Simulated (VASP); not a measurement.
Wanted: the native input for a VASP 6.6.1 run.

| Quantity | Value |
| --- | --- |
| Task | single point |
| Functional | PBE |
| Potentials or basis | VASP PAW PBE potentials, release 64 (I, Ag) |
| Cutoff | 500 eV |
| k mesh | 7 × 7 × 7 |
| Occupations | fermi-dirac, width 0.05 eV |
| Spin | no spin polarisation |
| Dipole correction | no |
| Further INCAR settings | ALGO = Normal; EDIFF = 1e-06; NBANDS = 16 |

The structure of AgI lies in POSCAR:

```
AgI
1.0
    0.0000000000      3.2999768998      3.2999768998
    3.2999768998      0.0000000000      3.2999768998
    3.2999768998      3.2999768998      0.0000000000
I Ag
1 1
Direct
    0.7500000000      0.7500000000      0.7500000000
    0.0000000000      0.0000000000      0.0000000000
```

The input as run:

INCAR

```
SYSTEM = AgI
  PREC = Accurate
  ENCUT = 500
  EDIFF = 1E-6
  ISMEAR = -1
  SIGMA = 0.05
  LREAL = .False.
  LASPH = .True.
  NELM = 120
  ALGO = Normal
  ISIF = 2
  LWAVE = .False.
  LCHARG = .True.
  GGA = PE
  LELF = .True.
  LVHAR = .True.
  NBANDS = 16
  GGA_COMPAT = .False.
```

KPOINTS

```
Automatic mesh
0
Gamma
  7 7 7
  0 0 0
```

Potentials or basis: VASP PAW PBE potentials, release 64 (I, Ag).

Launch:

```console
$ cat potpaw_PBE.64/I/POTCAR potpaw_PBE.64/Ag/POTCAR > POTCAR
$ mpirun -np 1 vasp_std > vasp.out
```

Results of the run:

```yaml
Pressure: 0.3 GPa
Band_gap_on_the_k_mesh: 1.34 eV, direct
```

Caveat: spin-orbit coupling is left out, which moves the levels of the heavy elements.

Wall time 39 s on 1 thread of Intel Xeon 8259CL (shared host), peak memory 0.21 GiB.
